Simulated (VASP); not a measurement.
Set up this calculation in VASP 6.6.1, as the native input.

```yaml
Task: single point
Functional: PBE
Potentials_or_basis: VASP PAW PBE potentials, release 64 (Al)
Cutoff: 520 eV
k_mesh: 3 × 3 × 3
Occupations: fermi-dirac, width 0.15 eV
Spin: no spin polarisation
Dipole_correction: no
Further_INCAR_settings: LREAL = Auto; ALGO = Normal; EDIFF = 1e-06; NBANDS = 68
```

The structure of Al (a cell with a defect) lies in POSCAR:

```
Al
1.0
    8.1000000000      0.0000000000      0.0000000000
    0.0000000000      8.1000000000      0.0000000000
    0.0000000000      0.0000000000      8.1000000000
Al
31
Direct
    0.5008122953      0.0000000000     -0.0008122953
    0.7500000000      0.2491877047     -0.0008122953
    0.7500000000      0.0000000000      0.2500000000
   -0.0008122953      0.0000000000     -0.0008122953
    0.2500000000      0.2531956060      0.0031956060
    0.4968043940      0.5000000000      0.0031956060
    0.7500000000      0.7508122953     -0.0008122953
    0.2500000000      0.0000000000      0.2500000000
    0.7500000000      0.5000000000      0.2500000000
    0.5008122953      0.0000000000      0.5008122953
    0.7500000000      0.2491877047      0.5008122953
    0.7500000000      0.0000000000      0.7500000000
    0.0031956060      0.5000000000      0.0031956060
    0.2500000000      0.7468043940      0.0031956060
    0.0031956060      0.2531956060      0.2500000000
    0.4968043940      0.2531956060      0.2500000000
    0.4968043940      0.7468043940      0.2500000000
   -0.0008122953      0.0000000000      0.5008122953
    0.2500000000      0.2531956060      0.4968043940
    0.4968043940      0.5000000000      0.4968043940
    0.7500000000      0.7508122953      0.5008122953
    0.2500000000      0.0000000000      0.7500000000
    0.5008122953      0.2491877047      0.7500000000
    0.7500000000      0.5000000000      0.7500000000
    0.0031956060      0.7468043940      0.2500000000
    0.0031956060      0.5000000000      0.4968043940
    0.2500000000      0.7468043940      0.4968043940
   -0.0008122953      0.2491877047      0.7500000000
    0.2500000000      0.5000000000      0.7500000000
    0.5008122953      0.7508122953      0.7500000000
   -0.0008122953      0.7508122953      0.7500000000
```

These files were run (other wordings do the same):

INCAR

```
PREC     = Accurate       # precision mode
ENCUT    = 520            # plane-wave cutoff, eV
EDIFF    = 1E-6           # SCF threshold, eV
ISMEAR   = -1             # smearing method
SIGMA    = 0.15           # smearing width, eV
LREAL    = Auto         
LASPH    = T              # aspherical terms in the spheres
NELM     = 100            # most SCF steps
ALGO     = Normal         # electronic algorithm
ISIF     = 2              # what is computed and relaxed
LWAVE    = F              # write WAVECAR
LCHARG   = F              # write CHGCAR
GGA      = PE             # functional
NBANDS   = 68             # bands
```

KPOINTS

```
Automatic mesh
0
Gamma
  3 3 3
```

Potentials or basis: VASP PAW PBE potentials, release 64 (Al).

Command:

```console
$ cat potpaw_PBE.64/Al/POTCAR > POTCAR
$ mpirun -np 1 vasp_std > vasp.out
```

Results of the run:

```yaml
Pressure: -1.1 GPa
Largest_force: 0.033 eV/Å
Band_gap_on_the_k_mesh: zero (an odd number of electrons rules out a gap without spin polarisation)
```

Run time: 2.8 min on 1 thread of Intel(R) Xeon(R) Platinum 8259CL CPU @ 2.50GHz (Skylake/Cascade Lake) (shared host), peak memory 0.48 GiB.
